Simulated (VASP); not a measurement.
# YHSe (Pm) in VASP: further runs

YHSe is run at these levels: LDA; tasks: single point.

Everything below comes from runs of VASP 6.6.1. Logs are shortened: lines on timing, memory, paths and dates and some standing lists are left out, and cuts for length are marked.

## Step 1: The cell of the first run

It takes space group Pm (No. 6, monoclinic). The conventional cell has a = 3.841 Å, b = 3.916 Å, c = 3.841 Å, α = 90.00°, β = 120.00°, γ = 90.00°. Y (site symmetry m) has 3 H at 2.07 to 2.37 Å within 2.7 Å. Within 2.7 Å of H (site symmetry m) lie 3 Y at 2.07 to 2.37 Å. Se (site symmetry m) has 6 H at 2.85 to 3.07 Å and 6 Y at 2.96 Å within 3.8 Å.

## Step 2: Single point, LDA

Input file INCAR:

```
SYSTEM = YHSe
PREC = Accurate
ENCUT = 500
EDIFF = 1E-6
ISMEAR = 0
SIGMA = 0.01
LREAL = .FALSE.
LASPH = .TRUE.
NELM = 120
ALGO = Normal
ISIF = 2
LWAVE = .FALSE.
LCHARG = .FALSE.
NBANDS = 16
GGA_COMPAT = .FALSE.
```

Input file KPOINTS:

```
Automatic mesh
0
G
  4 4 3
  0 0 0
```

Input file POSCAR:

```
YHSe
1.0
    3.8409310000      0.0000000000      0.0000000000
   -1.9204660000      3.3263440000      0.0000000000
    0.0000000000      0.0000000000      3.9155500000
Y H Se
1 1 1
Direct
    0.0000000000      0.0000000000      0.0000000000
    0.3783333333      0.6666666667      0.0000000000
    0.6666666667      0.3333333333      0.5000000000
```

Potentials or basis: VASP PAW LDA potentials, release 64 (Y_sv, H, Se).

Command:

```console
$ cat potpaw_LDA.64/Y_sv/POTCAR potpaw_LDA.64/H/POTCAR potpaw_LDA.64/Se/POTCAR > POTCAR
$ mpirun -np 1 vasp_std > vasp.out
```

OUTCAR:

```text
SYSTEM = YHSe
   PREC = Accurate
   ENCUT = 500
   EDIFF = 1E-6
   ISMEAR = 0
   LREAL = .FALSE.
   LASPH = .TRUE.
   NELM = 120
   ISIF = 2

 ion  position               nearest neighbor table
   1  0.000  0.000  0.000-   2 2.07   2 2.22   2 2.37   3 2.96   3 2.96   3 2.96   3 2.96   3 2.96
                             3 2.96
   2  0.378  0.667  0.000-   1 2.07   1 2.22   1 2.37
   3  0.667  0.333  0.500-   1 2.96   1 2.96   1 2.96   1 2.96   1 2.96   1 2.96

  LATTYP: Found a hexagonal cell.
 ALAT       =     3.8409310000
 C/A-ratio  =     1.0194273211

  Lattice vectors:

 A1 = (   3.8409310000,   0.0000000000,   0.0000000000)
 A2 = (  -1.9204660000,   3.3263440000,   0.0000000000)
 A3 = (   0.0000000000,   0.0000000000,   3.9155500000)

Analysis of symmetry for initial positions (statically):
=====================================================================
 Subroutine PRICEL returns:
 Original cell was already a primitive cell.

 Routine SETGRP: Setting up the symmetry group for a
 hexagonal supercell.

 Subroutine GETGRP returns: Found  2 space group operations
 (whereof  2 operations were pure point group operations)
 out of a pool of 24 trial point group operations.

The static configuration has the point symmetry C_1h.

Analysis of symmetry for dynamics (positions and initial velocities):
=====================================================================
 Subroutine PRICEL returns:
 Original cell was already a primitive cell.

 Routine SETGRP: Setting up the symmetry group for a
 hexagonal supercell.

 Subroutine GETGRP returns: Found  2 space group operations
 (whereof  2 operations were pure point group operations)
 out of a pool of 24 trial point group operations.

The dynamic configuration has the point symmetry C_1h.

 Subroutine INISYM returns: Found  2 space group operations
 (whereof  2 operations are pure point group operations),
 and found     1 'primitive' translations

----------------------------------------------------------------------------------------

                                     Primitive cell

  volume of cell :      50.0261

  direct lattice vectors                    reciprocal lattice vectors
     3.840931000  0.000000000  0.000000000     0.260353544  0.150315220  0.000000000
    -1.920466000  3.326344000  0.000000000     0.000000000  0.300630362  0.000000000
     0.000000000  0.000000000  3.915550000     0.000000000  0.000000000  0.255391963

  length of vectors
     3.840931000  3.840931406  3.915550000     0.300630393  0.300630362  0.255391963

  position of ions in fractional coordinates (direct lattice)
     0.000000000  0.000000000  0.000000000
     0.378333333  0.666666667  0.000000000
     0.666666667  0.333333333  0.500000000

  ion indices of the primitive-cell ions
   primitive index   ion index
                 1           1
                 2           2
                 3           3

----------------------------------------------------------------------------------------

 KPOINTS: Automatic mesh

Automatic generation of k-mesh.
 Grid dimensions read from file:
 generate k-points for:    4    4    3

 Generating k-lattice:

  Cartesian coordinates                     Fractional coordinates (reciprocal lattice)
     0.065088386  0.037578805  0.000000000     0.250000000  0.000000000  0.000000000
     0.000000000  0.075157590  0.000000000     0.000000000  0.250000000  0.000000000
     0.000000000  0.000000000  0.085130654     0.000000000  0.000000000  0.333333333

  Length of vectors
     0.075157598  0.075157590  0.085130654

  Shift w.r.t. Gamma in fractional coordinates (k-lattice)
     0.000000000  0.000000000  0.000000000

 Subroutine IBZKPT returns following result:
 ===========================================

 Found     20 irreducible k-points:

 Following reciprocal coordinates:
            Coordinates               Weight
  0.000000  0.000000  0.000000      1.000000
  0.250000  0.000000  0.000000      2.000000
  0.000000  0.250000  0.000000      2.000000
 -0.250000  0.250000  0.000000      2.000000
  0.500000  0.000000  0.000000      1.000000
  0.000000  0.500000  0.000000      1.000000
[... 12 lines left out ...]
 -0.250000  0.500000  0.333333      4.000000
  0.500000  0.250000  0.333333      4.000000
   k-points           NKPTS =     20   k-points in BZ     NKDIM =     20   number of bands    NBANDS=     16
   number of dos      NEDOS =    301   number of ions     NIONS =      3
   total plane-waves  NPLWV =  23520
   dimension x,y,z NGX =    28 NGY =   28 NGZ =   30
   dimension x,y,z NGXF=    56 NGYF=   56 NGZF=   60
   ions per type =               1   1   1
   NGX,Y,Z   is equivalent  to a cutoff of  12.12, 12.12, 12.74 a.u.
   NGXF,Y,Z  is equivalent  to a cutoff of  24.24, 24.24, 25.47 a.u.
 SYSTEM =  YHSe
   PREC   = accura    normal or accurate (medium, high low for compatibility)
   ISTART =      0    job   : 0-new  1-cont  2-samecut
   ICHARG =      2    charge: 1-file 2-atom 10-const
   ISPIN  =      1    spin polarized calculation?
   LNONCOLLINEAR =      F non collinear calculations
   LSORBIT =      F    spin-orbit coupling
   LASPH  =      T    aspherical Exc in radial PAW
   ENCUT  =  500.0 eV  36.75 Ry    6.06 a.u.   7.00  7.00  7.14*2*pi/ulx,y,z
   NELM   =    120;   NELMIN=  2; NELMDL= -5     # of ELM steps
   EDIFF  = 0.1E-05   stopping-criterion for ELM
   LREAL  =      F    real-space projection
   EDIFFG = 0.1E-04   stopping-criterion for IOM
   NSW    =      0    number of steps for IOM
   IBRION =     -1    ionic relax: 0-MD 1-quasi-New 2-CG
   NFREE  =      0    steps in history (QN), initial steepest desc. (CG)
   ISIF   =      2    stress and relaxation
   ISYM   =      2    0-nonsym 1-usesym 2-fastsym
   POTIM  = 0.5000    time-step for ionic-motion
   TEBEG  =    0.0;   TEEND  =   0.0 temperature during run
   PSTRESS=    0.0 pullay stress
   NELECT =      18.0000    total number of electrons
   NUPDOWN=      -1.0000    fix difference up-down
   EMIN   =  10.00;   EMAX   =-10.00  energy-range for DOS
   EFERMI =   0.00;   METHOD = LEGACY
   ISMEAR =     0;   SIGMA  =   0.01  broadening in eV -4-tet -1-fermi 0-gaus
   EFERMI_NEDOS =   21; number of points for ismear=-14 and -15
   IALGO  =     38    algorithm
   IMIX   =      4    mixing-type and parameters
     AMIX     =   0.40;   BMIX     =  1.00
     AMIX_MAG =   1.60;   BMIX_MAG =  1.00
  volume/ion in A,a.u.               =      16.68       112.53
  Fermi-wavevector in a.u.,A,eV,Ry     =   1.164395  2.200387 18.446980  1.355815
  Thomas-Fermi vector in A             =   2.300933
   LORBIT       =      0    0 simple, 1 ext, 2 COOP (PROOUT), +10 PAW based schemes
   GGA     = CA    functional components
   LHFCALC =     F    Hartree Fock is set to
   AEXX    =    0.0000 exact exchange contribution
   IVDW    =     0    specifies the selected vdW correction
   LEPSILON=     F    determine dielectric tensor
   LRPA    =     F    only Hartree local field effects (RPA)
 non-spin polarized calculation
 Gauss-broadening in eV      SIGMA  =   0.01
  energy-cutoff  :      500.00
  volume of cell :       50.03
 maximum number of plane-waves:      1280
   NGX = 13   NGY = 13   NGZ = 15

 number of electron      18.0000001 magnetization

 Free energy of the ion-electron system (eV)
  ---------------------------------------------------
  ext. energy  EPLUGINS =         0.00000000
  ---------------------------------------------------
  free energy    TOTEN  =       -19.14041049 eV

  energy without entropy =      -19.14041049  energy(sigma->0) =      -19.14041049

 E-fermi :   3.6986     XC(G=0): -10.5154

 val. band max:        3.6129038737   @ k =   0.0000   0.0000   0.3333
 cond. band min:       5.2853520676   @ k =   0.0000   0.0000   0.0000
 fundamental gap:      1.6724481939
 Fermi energy:         3.6985847953

 k-point     1 :       0.0000    0.0000    0.0000
  band No.  band energies     occupation
      1     -37.9884      2.00000
      2     -18.1041      2.00000
      3     -18.0212      2.00000
      4     -17.9992      2.00000
      5      -9.2725      2.00000
      6       0.3007      2.00000
[... 8 lines left out ...]
     15      10.8968      0.00000
     16      12.9093      0.00000

 k-point     2 :       0.2500    0.0000    0.0000
  band No.  band energies     occupation
      1     -37.9769      2.00000
      2     -18.1786      2.00000
      3     -18.0820      2.00000
      4     -18.0521      2.00000
      5      -8.8232      2.00000
      6      -0.4296      2.00000
[... 8 lines left out ...]
     15      11.6408      0.00000
     16      13.5484      0.00000

 k-point     3 :       0.0000    0.2500    0.0000
  band No.  band energies     occupation
      1     -37.9771      2.00000
      2     -18.1805      2.00000
      3     -18.0820      2.00000
      4     -18.0454      2.00000
      5      -8.8252      2.00000
      6      -0.4815      2.00000
[... 8 lines left out ...]
     15      11.6402      0.00000
     16      13.3700      0.00000

 k-point     4 :      -0.2500    0.2500    0.0000
  band No.  band energies     occupation
      1     -37.9774      2.00000
      2     -18.1854      2.00000
      3     -18.0821      2.00000
      4     -18.0329      2.00000
      5      -8.8280      2.00000
      6      -0.5718      2.00000
[... 8 lines left out ...]
     15      11.6514      0.00000
     16      13.1852      0.00000
[... 248 lines left out ...]
 k-point    18 :       0.2500    0.2500    0.3333
  band No.  band energies     occupation
      1     -37.9596      2.00000
      2     -18.2482      2.00000
      3     -18.1805      2.00000
      4     -18.1266      2.00000
      5      -8.3186      2.00000
      6      -0.2334      2.00000
[... 8 lines left out ...]
     15      10.4131      0.00000
     16      12.7371      0.00000

 k-point    19 :      -0.2500    0.5000    0.3333
  band No.  band energies     occupation
      1     -37.9601      2.00000
      2     -18.2427      2.00000
      3     -18.1807      2.00000
      4     -18.1209      2.00000
      5      -8.3186      2.00000
      6      -0.3281      2.00000
[... 8 lines left out ...]
     15      10.6806      0.00000
     16      12.7332      0.00000

 k-point    20 :       0.5000    0.2500    0.3333
  band No.  band energies     occupation
      1     -37.9599      2.00000
      2     -18.2461      2.00000
      3     -18.1806      2.00000
      4     -18.1218      2.00000
      5      -8.3187      2.00000
      6      -0.2950      2.00000
[... 8 lines left out ...]
     15      10.5765      0.00000
     16      12.7347      0.00000

------------------------ aborting loop because EDIFF is reached ----------------------------------------

  FORCE on cell =-STRESS in cart. coord.  units (eV):
  Direction    XX          YY          ZZ          XY          YZ          ZX
  --------------------------------------------------------------------------------------
  -------------------------------------------------------------------------------------
  Total       -1.2829515     -1.4973732     -1.7279644      0.2572054      0.0000000      0.0000000
  in kB      -41.0888880    -47.9561370    -55.3412457      8.2374763      0.0000000      0.0000000
  external PRESSURE =     -48.1287569 kB  Pullay stress =       0.0000000 kB

 VOLUME and BASIS-vectors are now :
 -----------------------------------------------------------------------------
  energy-cutoff  :      500.00
  volume of cell :       50.03
      direct lattice vectors                 reciprocal lattice vectors
     3.840931000  0.000000000  0.000000000     0.260353544  0.150315220  0.000000000
    -1.920466000  3.326344000  0.000000000     0.000000000  0.300630362  0.000000000
     0.000000000  0.000000000  3.915550000     0.000000000  0.000000000  0.255391963

 POSITION                                       TOTAL-FORCE (eV/Angst)
 -----------------------------------------------------------------------------------
      0.00000      0.00000      0.00000         0.551774      0.143507      0.000000
      0.17284      2.21756      0.00000        -0.710046     -0.130158      0.000000
      1.92047      1.10878      1.95778         0.158271     -0.013349      0.000000
 -----------------------------------------------------------------------------------
    total drift:                                0.000126      0.000087     -0.000000

  FREE ENERGIE OF THE ION-ELECTRON SYSTEM (eV)
  ---------------------------------------------------
  free  energy   TOTEN  =       -19.1404104927 eV

  energy  without entropy=      -19.1404104927  energy(sigma->0) =      -19.14041049
```

Wall time 9 s (1 thread of AMD EPYC 9R45 (Zen 5), shared host); peak memory 0.14 GiB.

Results:

- Free energy: -19.1404 eV
- Pressure: -4.8 GPa
- Largest force: 0.722 eV/Å
- Band gap on the k mesh: 1.67 eV, indirect (least direct gap 2.21 eV)

Forces on the atoms (eV/Å):
```
Y    0.552  0.144  0.000
H   -0.710 -0.130  0.000
Se   0.158 -0.013  0.000
```

Levels at points of the mesh, in eV from the valence-band top:
| k point | band 6 | band 7 | band 8 | band 9 | band 10 | band 11 | band 12 | band 13 |
| --- | --- | --- | --- | --- | --- | --- | --- | --- |
| (0.00, 0.00, 0.00) | -3.31 | -1.37 | -1.25 | -1.23 | 1.67 | 3.99 | 4.04 | 4.22 |
| (0.50, 0.00, 0.00) | -4.88 | -2.08 | -1.76 | -1.13 | 2.64 | 3.57 | 4.54 | 4.74 |
| (0.00, 0.50, 0.00) | -4.96 | -2.07 | -1.81 | -1.12 | 2.94 | 3.57 | 4.56 | 4.73 |
| (0.50, 0.50, 0.00) | -5.07 | -2.07 | -1.89 | -1.13 | 3.34 | 3.58 | 4.55 | 4.71 |

Caveat: the k points lie up to 0.53 Å⁻¹ apart.

## Step 3: Single point, LDA

Input file INCAR:

```
SYSTEM = YHSe
  PREC = Accurate
  ENCUT = 500
  EDIFF = 1E-6
  ISMEAR = 0
  SIGMA = 0.01
  LREAL = .False.
  LASPH = .True.
  NELM = 120
  ALGO = Normal
  ISIF = 2
  LWAVE = .False.
  LCHARG = .True.
  LELF = .True.
  LVHAR = .True.
  NBANDS = 16
  GGA_COMPAT = .False.
```

Input file KPOINTS:

```
regular mesh
0
Gamma
  4 4 3
  0 0 0
```

POSCAR: that of step 2 with these lines changed.

```diff
@@ -9,3 +9,3 @@
     0.0000000000      0.0000000000      0.0000000000
-    0.3783333333      0.6666666667      0.0000000000
+    0.3933333333      0.6666666667      0.0000000000
     0.6666666667      0.3333333333      0.5000000000
```

Potentials or basis: VASP PAW LDA potentials, release 64 (Y_sv, H, Se).

Command:

```console
$ cat potpaw_LDA.64/Y_sv/POTCAR potpaw_LDA.64/H/POTCAR potpaw_LDA.64/Se/POTCAR > POTCAR
$ mpirun -np 1 vasp_std > vasp.out
```

Wall time 9.4 s (1 thread of AMD EPYC 9R45 (Zen 5), shared host); peak memory 0.14 GiB.

The run converged. Its results:

```
Free energy            : -19.0919 eV
Pressure               : -4.5 GPa
Largest force          : 1.005 eV/Å
Band gap on the k mesh : 1.70 eV, indirect (least direct gap 2.23 eV)
```

Forces in eV/Å, atoms in the order of the input:
```
Y    0.770  0.258  0.000
H   -0.977 -0.235  0.000
Se   0.207 -0.023  0.000
```

Stress tensor (GPa, compression positive):
```
-3.35  1.20  0.00
 1.20 -4.53  0.00
 0.00  0.00 -5.55
```

Levels at points of the mesh, in eV from the valence-band top:
| k point | band 5 | band 6 | band 7 | band 8 | band 9 | band 10 | band 11 | band 12 | band 13 | band 14 |
| --- | --- | --- | --- | --- | --- | --- | --- | --- | --- | --- |
| (0.00, 0.00, 0.00) | -12.87 | -3.32 | -1.35 | -1.24 | -1.19 | 1.70 | 3.97 | 4.07 | 4.24 | 4.24 |
| (0.50, 0.00, 0.00) | -11.94 | -4.82 | -2.07 | -1.73 | -1.11 | 2.55 | 3.59 | 4.54 | 4.76 | 5.09 |
| (0.00, 0.50, 0.00) | -11.94 | -4.93 | -2.06 | -1.78 | -1.10 | 2.93 | 3.58 | 4.59 | 4.75 | 4.99 |
| (0.50, 0.50, 0.00) | -11.94 | -5.08 | -2.05 | -1.90 | -1.11 | 3.47 | 3.60 | 4.56 | 4.73 | 5.00 |

Caveat: the k points lie up to 0.53 Å⁻¹ apart; forces of over 1 eV/Å act on the atoms, so gaps and moduli don't describe the material at rest. A k mesh can miss the band edges.
